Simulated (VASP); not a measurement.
# HfS2 in VASP: a series of runs

HfS2 is run at these levels: PBE+D3(BJ); tasks: single point.

All numbers are computed with VASP 6.6.1; they aren't measurements. Logs are shortened: lines on timing, memory, paths and dates and some standing lists are left out, and cuts for length are marked.

## (1) The cell of the first run

The cell holds a slab with vacuum, 3 atoms: a = 3.474 Å, b = 3.474 Å, c = 32.000 Å, α = 90.00°, β = 90.00°, γ = 120.00°.

## (2) Single point, PBE+D3(BJ)

File INCAR:

```
SYSTEM = HfS2
  PREC = Accurate
  ENCUT = 400
  EDIFF = 1E-6
  ISMEAR = 0
  SIGMA = 0.02
  LREAL = .False.
  LASPH = .True.
  NELM = 120
  ALGO = Normal
  ISIF = 2
  LWAVE = .False.
  LCHARG = .False.
  LDIPOL = .True.
  IDIPOL = 3
  DIPOL = 0.5 0.5 0.500
  GGA = PE
  IVDW = 12
  NBANDS = 18
  GGA_COMPAT = .False.
  NELMDL = -8
```

File KPOINTS:

```
regular mesh
0
Gamma
  9 9 1
  0 0 0
```

File POSCAR:

```
HfS2
1.0
    3.4740000000      0.0000000000      0.0000000000
   -1.7370000000      3.0085722527      0.0000000000
    0.0000000000      0.0000000000     32.0000000000
Hf S
1 2
Direct
    0.0000000000      0.0000000000      0.5000000000
    0.3333333333      0.6666666667      0.5478437500
    0.6666666667      0.3333333333      0.4521562500
```

Potentials or basis: VASP PAW PBE potentials, release 64 (Hf_pv, S).

On the command line:

```console
$ cat potpaw_PBE.64/Hf_pv/POTCAR potpaw_PBE.64/S/POTCAR > POTCAR
$ mpirun -np 1 vasp_std > vasp.out
```

OUTCAR:

```text
SYSTEM = HfS2
   PREC = Accurate
   ENCUT = 400
   EDIFF = 1E-6
   ISMEAR = 0
   LREAL = .False.
   LASPH = .True.
   NELM = 120
   ISIF = 2
   GGA = PE
   IVDW = 12
   NELMDL = -8
 IVDW          = 12

 ion  position               nearest neighbor table
   1  0.000  0.000  0.500-   2 2.52   3 2.52   2 2.52   3 2.52   3 2.52   2 2.52
   2  0.333  0.667  0.548-   1 2.52   1 2.52   1 2.52
   3  0.667  0.333  0.452-   1 2.52   1 2.52   1 2.52

  LATTYP: Found a hexagonal cell.
 ALAT       =     3.4740000000
 C/A-ratio  =     9.2112838227

  Lattice vectors:

 A1 = (   3.4740000000,   0.0000000000,   0.0000000000)
 A2 = (  -1.7370000000,   3.0085722527,   0.0000000000)
 A3 = (   0.0000000000,   0.0000000000,  32.0000000000)

Analysis of symmetry for initial positions (statically):
=====================================================================
 Subroutine PRICEL returns:
 Original cell was already a primitive cell.

 Routine SETGRP: Setting up the symmetry group for a
 hexagonal supercell.

 Subroutine GETGRP returns: Found 12 space group operations
 (whereof 12 operations were pure point group operations)
 out of a pool of 24 trial point group operations.

The static configuration has the point symmetry D_3d.

Analysis of symmetry for dynamics (positions and initial velocities):
=====================================================================
 Subroutine PRICEL returns:
 Original cell was already a primitive cell.

 Routine SETGRP: Setting up the symmetry group for a
 hexagonal supercell.

 Subroutine GETGRP returns: Found 12 space group operations
 (whereof 12 operations were pure point group operations)
 out of a pool of 24 trial point group operations.

The dynamic configuration has the point symmetry D_3d.

 Subroutine INISYM returns: Found 12 space group operations
 (whereof 12 operations are pure point group operations),
 and found     1 'primitive' translations

----------------------------------------------------------------------------------------

                                     Primitive cell

  volume of cell :     334.4570

  direct lattice vectors                    reciprocal lattice vectors
     3.474000000  0.000000000  0.000000000     0.287852619  0.166191787  0.000000000
    -1.737000000  3.008572253  0.000000000     0.000000000  0.332383575  0.000000000
     0.000000000  0.000000000 32.000000000     0.000000000  0.000000000  0.031250000

  length of vectors
     3.474000000  3.474000000 32.000000000     0.332383575  0.332383575  0.031250000

  position of ions in fractional coordinates (direct lattice)
     0.000000000  0.000000000  0.500000000
     0.333333333  0.666666667  0.547843750
     0.666666667  0.333333333  0.452156250

  ion indices of the primitive-cell ions
   primitive index   ion index
                 1           1
                 2           2
                 3           3

----------------------------------------------------------------------------------------

 KPOINTS: regular mesh

Automatic generation of k-mesh.
 Grid dimensions read from file:
 generate k-points for:    9    9    1

 Generating k-lattice:

  Cartesian coordinates                     Fractional coordinates (reciprocal lattice)
     0.031983624  0.018465754  0.000000000     0.111111111  0.000000000  0.000000000
     0.000000000  0.036931508  0.000000000     0.000000000  0.111111111  0.000000000
     0.000000000  0.000000000  0.031250000     0.000000000  0.000000000  1.000000000

  Length of vectors
     0.036931508  0.036931508  0.031250000

  Shift w.r.t. Gamma in fractional coordinates (k-lattice)
     0.000000000  0.000000000  0.000000000

 Subroutine IBZKPT returns following result:
 ===========================================

 Found     12 irreducible k-points:

 Following reciprocal coordinates:
            Coordinates               Weight
  0.000000  0.000000  0.000000      1.000000
  0.111111 -0.000000  0.000000      6.000000
  0.222222  0.000000  0.000000      6.000000
  0.333333  0.000000  0.000000      6.000000
  0.444444  0.000000  0.000000      6.000000
  0.111111  0.111111  0.000000      6.000000
  0.222222  0.111111  0.000000     12.000000
  0.333333  0.111111  0.000000     12.000000
  0.444444  0.111111  0.000000      6.000000
  0.222222  0.222222  0.000000      6.000000
  0.333333  0.222222  0.000000     12.000000
  0.333333  0.333333  0.000000      2.000000
   k-points           NKPTS =     12   k-points in BZ     NKDIM =     12   number of bands    NBANDS=     18
   number of dos      NEDOS =    301   number of ions     NIONS =      3
   total plane-waves  NPLWV = 120960
   dimension x,y,z NGX =    24 NGY =   24 NGZ =  210
   dimension x,y,z NGXF=    48 NGYF=   48 NGZF=  420
   ions per type =               1   2
   NGX,Y,Z   is equivalent  to a cutoff of  11.49, 11.49, 10.91 a.u.
   NGXF,Y,Z  is equivalent  to a cutoff of  22.97, 22.97, 21.82 a.u.
 SYSTEM =  HfS2
   PREC   = accura    normal or accurate (medium, high low for compatibility)
   ISTART =      0    job   : 0-new  1-cont  2-samecut
   ICHARG =      2    charge: 1-file 2-atom 10-const
   ISPIN  =      1    spin polarized calculation?
   LNONCOLLINEAR =      F non collinear calculations
   LSORBIT =      F    spin-orbit coupling
   LASPH  =      T    aspherical Exc in radial PAW
   ENCUT  =  400.0 eV  29.40 Ry    5.42 a.u.   5.67  5.67 52.18*2*pi/ulx,y,z
   NELM   =    120;   NELMIN=  2; NELMDL= -8     # of ELM steps
   EDIFF  = 0.1E-05   stopping-criterion for ELM
   LREAL  =      F    real-space projection
   EDIFFG = 0.1E-04   stopping-criterion for IOM
   NSW    =      0    number of steps for IOM
   IBRION =     -1    ionic relax: 0-MD 1-quasi-New 2-CG
   NFREE  =      0    steps in history (QN), initial steepest desc. (CG)
   ISIF   =      2    stress and relaxation
   ISYM   =      2    0-nonsym 1-usesym 2-fastsym
   POTIM  = 0.5000    time-step for ionic-motion
   TEBEG  =    0.0;   TEEND  =   0.0 temperature during run
   PSTRESS=    0.0 pullay stress
   NELECT =      22.0000    total number of electrons
   NUPDOWN=      -1.0000    fix difference up-down
   EMIN   =  10.00;   EMAX   =-10.00  energy-range for DOS
   EFERMI =   0.00;   METHOD = LEGACY
   ISMEAR =     0;   SIGMA  =   0.02  broadening in eV -4-tet -1-fermi 0-gaus
   EFERMI_NEDOS =   21; number of points for ismear=-14 and -15
   IALGO  =     38    algorithm
   IMIX   =      4    mixing-type and parameters
     AMIX     =   0.40;   BMIX     =  1.00
     AMIX_MAG =   1.60;   BMIX_MAG =  1.00
  volume/ion in A,a.u.               =     111.49       752.34
  Fermi-wavevector in a.u.,A,eV,Ry     =   0.660849  1.248824  5.941957  0.436722
  Thomas-Fermi vector in A             =   1.733425
   LORBIT       =      0    0 simple, 1 ext, 2 COOP (PROOUT), +10 PAW based schemes
   GGA     = PE    functional components
   LHFCALC =     F    Hartree Fock is set to
   AEXX    =    0.0000 exact exchange contribution
   IVDW    =    12    specifies the selected vdW correction
   LEPSILON=     F    determine dielectric tensor
   LRPA    =     F    only Hartree local field effects (RPA)
 non-spin polarized calculation
 Gauss-broadening in eV      SIGMA  =   0.02
  energy-cutoff  :      400.00
  volume of cell :      334.46
 maximum number of plane-waves:      6113
 NGX is ok and might be reduce to    24
   NGX = 11   NGY = 11   NGZ =105

 dipolmoment           0.000000      0.000000      0.000000 electrons x Angstroem

 number of electron      22.0000003 magnetization

 dipolmoment           0.000000      0.000000     -0.000000 electrons x Angstroem

 Free energy of the ion-electron system (eV)
  ---------------------------------------------------
  ext. energy  EPLUGINS =         0.00000000
  ---------------------------------------------------
  free energy    TOTEN  =       -22.75226371 eV

  energy without entropy =      -22.75226371  energy(sigma->0) =      -22.75226371

 E-fermi :  -3.9142     XC(G=0):  -2.2044

 val. band max:       -4.0820776977   @ k =   0.0000   0.0000   0.0000
 cond. band min:      -3.4347277047   @ k =   0.4444   0.0000   0.0000
 fundamental gap:      0.6473499930
 Fermi energy:        -3.9142261224

 k-point     1 :       0.0000    0.0000    0.0000
  band No.  band energies     occupation
      1     -34.7843      2.00000
      2     -34.6489      2.00000
      3     -34.6489      2.00000
      4     -17.4175      2.00000
      5     -16.0634      2.00000
      6      -8.8630      2.00000
[... 10 lines left out ...]
     17       1.3287      0.00000
     18       1.5109      0.00000

 k-point     2 :       0.1111   -0.0000    0.0000
  band No.  band energies     occupation
      1     -34.7772      2.00000
      2     -34.6846      2.00000
      3     -34.6569      2.00000
      4     -17.2548      2.00000
      5     -16.0534      2.00000
      6      -8.6693      2.00000
[... 10 lines left out ...]
     17       1.5269      0.00000
     18       1.8065      0.00000

 k-point     3 :       0.2222    0.0000    0.0000
  band No.  band energies     occupation
      1     -34.7745      2.00000
      2     -34.7582      2.00000
      3     -34.6770      2.00000
      4     -16.8232      2.00000
      5     -16.0210      2.00000
      6      -8.2116      2.00000
[... 10 lines left out ...]
     17       2.2923      0.00000
     18       2.5019      0.00000

 k-point     4 :       0.3333    0.0000    0.0000
  band No.  band energies     occupation
      1     -34.8729      2.00000
      2     -34.7380      2.00000
      3     -34.6997      2.00000
      4     -16.3432      2.00000
      5     -15.9049      2.00000
      6      -8.4979      2.00000
[... 123 lines left out ...]
      4     -16.0306      2.00000
      5     -15.9374      2.00000
      6      -8.3032      2.00000
[... 10 lines left out ...]
     17       3.5132      0.00000
     18       3.8322      0.00000

 k-point    11 :       0.3333    0.2222    0.0000
  band No.  band energies     occupation
      1     -34.8989      2.00000
      2     -34.7883      2.00000
      3     -34.7187      2.00000
      4     -15.9194      2.00000
      5     -15.6958      2.00000
      6      -8.6714      2.00000
[... 10 lines left out ...]
     17       3.5350      0.00000
     18       3.9256      0.00000

 k-point    12 :       0.3333    0.3333    0.0000
  band No.  band energies     occupation
      1     -34.8543      2.00000
      2     -34.8543      2.00000
      3     -34.7152      2.00000
      4     -15.7477      2.00000
      5     -15.7477      2.00000
      6      -8.1647      2.00000
[... 10 lines left out ...]
     17       3.5281      0.00000
     18       5.0449      0.00000

------------------------ aborting loop because EDIFF is reached ----------------------------------------

 vacuum level on the upper side and lower side of the slab       (xc-potential included)        -0.006        -0.006

 Edisp (eV)   -0.73710

 E8    (eV) :    -0.3388

  FORCE on cell =-STRESS in cart. coord.  units (eV):
  Direction    XX          YY          ZZ          XY          YZ          ZX
  --------------------------------------------------------------------------------------
  -------------------------------------------------------------------------------------
  Total       2.53042     2.53042    -0.76522     0.00000     0.00000    -0.00000
  in kB      12.12171    12.12171    -3.66568     0.00000     0.00000    -0.00000
  external pressure =        6.86 kB  Pullay stress =        0.00 kB

 VOLUME and BASIS-vectors are now :
 -----------------------------------------------------------------------------
  energy-cutoff  :      400.00
  volume of cell :      334.46
      direct lattice vectors                 reciprocal lattice vectors
     3.474000000  0.000000000  0.000000000     0.287852619  0.166191787  0.000000000
    -1.737000000  3.008572253  0.000000000     0.000000000  0.332383575  0.000000000
     0.000000000  0.000000000 32.000000000     0.000000000  0.000000000  0.031250000

 POSITION                                       TOTAL-FORCE (eV/Angst)
 -----------------------------------------------------------------------------------
      0.00000      0.00000     16.00000         0.000000      0.000000      0.000000
     -0.00000      2.00571     17.53100        -0.000000      0.000000     -0.240972
      1.73700      1.00286     14.46900         0.000000     -0.000000      0.240972
 -----------------------------------------------------------------------------------
    total drift:                                0.000000     -0.000000     -0.000000

  FREE ENERGIE OF THE ION-ELECTRON SYSTEM (eV)
  ---------------------------------------------------
  free  energy   TOTEN  =       -23.4893593764 eV

  energy  without entropy=      -23.4893593764  energy(sigma->0) =      -23.48935938

 vacuum level on the upper side and lower side of the slab         1.865         1.865
```

Run time: 79 s. Hardware: 1 thread of Intel Xeon 8481C, shared host; peak memory 0.33 GiB.

What came out:

| Item | Value |
| --- | --- |
| Free energy | -23.4894 eV |
| Largest force | 0.241 eV/Å |
| Band gap on the k mesh | 0.65 eV (least direct gap 1.71 eV) |
| Dispersion energy per atom | -0.246 eV |

Forces on the atoms (eV/Å):
```
Hf   0.000  0.000  0.000
S    0.000  0.000 -0.241
S    0.000  0.000  0.241
```

Levels at points of the mesh, in eV from the valence-band top:
```
           k point  band 8  band 9  band 10  band 11  band 12  band 13  band 14  band 15
(0.00, 0.00, 0.00)   -2.54   -1.50     0.00     0.00     1.98     1.98     2.20     5.20
```

Caveat: semilocal functionals underestimate gaps, and a narrow one can read as zero; spin-orbit coupling is left out, which moves the levels of the heavy elements.

## (3) Single point, PBE+D3(BJ)

This run uses another cell than the first one.

File INCAR:

```
ALGO = Normal
DIPOL = 0.5 0.5 0.500
EDIFF = 1E-6
ENCUT = 400
GGA = PE
GGA_COMPAT = F
IDIPOL = 3
ISIF = 2
ISMEAR = 0
IVDW = 12
LASPH = T
LCHARG = T
LDIPOL = T
LELF = T
LREAL = F
LVACPOTAV = T
LVHAR = T
LWAVE = F
NBANDS = 18
NELM = 120
NELMDL = -8
PREC = Accurate
SIGMA = 0.02
```

File KPOINTS:

```
k-points
0
Gamma
  9 9 1
```

File POSCAR:

```
HfS2
1.0
    3.4010000000      0.0000000000      0.0000000000
   -1.7005000000      2.9453523983      0.0000000000
    0.0000000000      0.0000000000     32.0000000000
Hf S
1 2
Direct
    0.0000000000      0.0000000000      0.5000000000
    0.3333333333      0.6666666667      0.5490312500
    0.6666666667      0.3333333333      0.4509687500
```

Potentials or basis: VASP PAW PBE potentials, release 64 (Hf_pv, S).

On the command line:

```console
$ cat potpaw_PBE.64/Hf_pv/POTCAR potpaw_PBE.64/S/POTCAR > POTCAR
$ mpirun -np 1 vasp_std > vasp.out
```

It took 90 s on 1 thread of Intel Xeon 8481C, shared host; peak memory 0.35 GiB.

The run converged. Its results:

- Free energy: -23.3243 eV
- Largest force: 0.358 eV/Å
- Band gap on the k mesh: 0.28 eV (least direct gap 1.37 eV)
- Dispersion energy per atom: -0.255 eV

Forces on the atoms (eV/Å):
```
Hf   0.000  0.000  0.000
S    0.000  0.000 -0.358
S    0.000  0.000  0.358
```

Levels at points of the mesh, in eV from the valence-band top:
| k point | band 8 | band 9 | band 10 | band 11 | band 12 | band 13 | band 14 | band 15 |
| --- | --- | --- | --- | --- | --- | --- | --- | --- |
| (0.00, 0.00, 0.00) | -2.51 | -1.85 | 0.00 | 0.00 | 1.79 | 1.91 | 1.91 | 5.10 |

Caveat: semilocal functionals underestimate gaps, and a narrow one can read as zero; spin-orbit coupling is left out, which moves the levels of the heavy elements.

## (4) Single point, PBE+D3(BJ)

This run uses another cell than the first one.

File INCAR:

```
ALGO = Normal
DIPOL = 0.5 0.5 0.500
EDIFF = 1E-6
ENCUT = 400
GGA = PE
GGA_COMPAT = False
IDIPOL = 3
ISIF = 2
ISMEAR = 0
IVDW = 12
LASPH = True
LCHARG = False
LDIPOL = True
LREAL = False
LWAVE = False
NBANDS = 18
NELM = 120
NELMDL = -8
PREC = Accurate
SIGMA = 0.02
```

KPOINTS is that of step 3.

File POSCAR:

```
HfS2
1.0
    3.5460000000      0.0000000000      0.0000000000
   -1.7730000000      3.0709260818      0.0000000000
    0.0000000000      0.0000000000     32.0000000000
Hf S
1 2
Direct
    0.0000000000      0.0000000000      0.5000000000
    0.3333333333      0.6666666667      0.5419375000
    0.6666666667      0.3333333333      0.4580625000
```

On the command line:

```console
$ cat potpaw_PBE.64/Hf_pv/POTCAR potpaw_PBE.64/S/POTCAR > POTCAR
$ mpirun -np 1 vasp_std > vasp.out
```

Wall time 82 s (1 thread of Intel Xeon 8481C, shared host); peak memory 0.33 GiB.

Results (log left out):

| Quantity | Value |
| --- | --- |
| Free energy | -23.3115 eV |
| Largest force | 1.956 eV/Å |
| Band gap on the k mesh | 1.43 eV (least direct gap 2.03 eV) |
| Dispersion energy per atom | -0.244 eV |

Forces in eV/Å, atoms in the order of the input:
```
Hf   0.000  0.000  0.000
S    0.000  0.000  1.956
S    0.000  0.000 -1.956
```

Levels at points of the mesh, in eV from the valence-band top:
| k point | band 9 | band 10 | band 11 | band 12 | band 13 | band 14 |
| --- | --- | --- | --- | --- | --- | --- |
| (0.00, 0.00, 0.00) | -0.93 | 0.00 | 0.00 | 2.03 | 2.03 | 3.19 |

Caveat: spin-orbit coupling is left out, which moves the levels of the heavy elements.

## (5) The runs side by side

| cell | gap on the mesh (eV) | largest force (eV/Å) |
| --- | --- | --- |
| a = 3.474, b = 3.474, c = 32.000 Å, angles 90.0, 90.0, 120.0°, 3 atoms, atomic positions A | 0.65 | 0.24 |
| a = 3.401, b = 3.401, c = 32.000 Å, angles 90.0, 90.0, 120.0°, 3 atoms, atomic positions B | 0.28 | 0.36 |
| a = 3.546, b = 3.546, c = 32.000 Å, angles 90.0, 90.0, 120.0°, 3 atoms, atomic positions C | 1.43 | 1.96 |

Alike in all rows: task single point; level PBE+D3(BJ); potentials or basis VASP PAW PBE potentials, release 64 (Hf_pv, S); no spin polarisation; k mesh 9 × 9 × 1; cutoff (eV) 400; smearing gaussian 0.02 eV.

Caveats: spin-orbit coupling is left out, which moves the levels of the heavy elements; semilocal functionals underestimate gaps, and a narrow one can read as zero (at least some runs).

Total energies depend on the potentials used, so only differences within one code and one set of settings carry meaning.
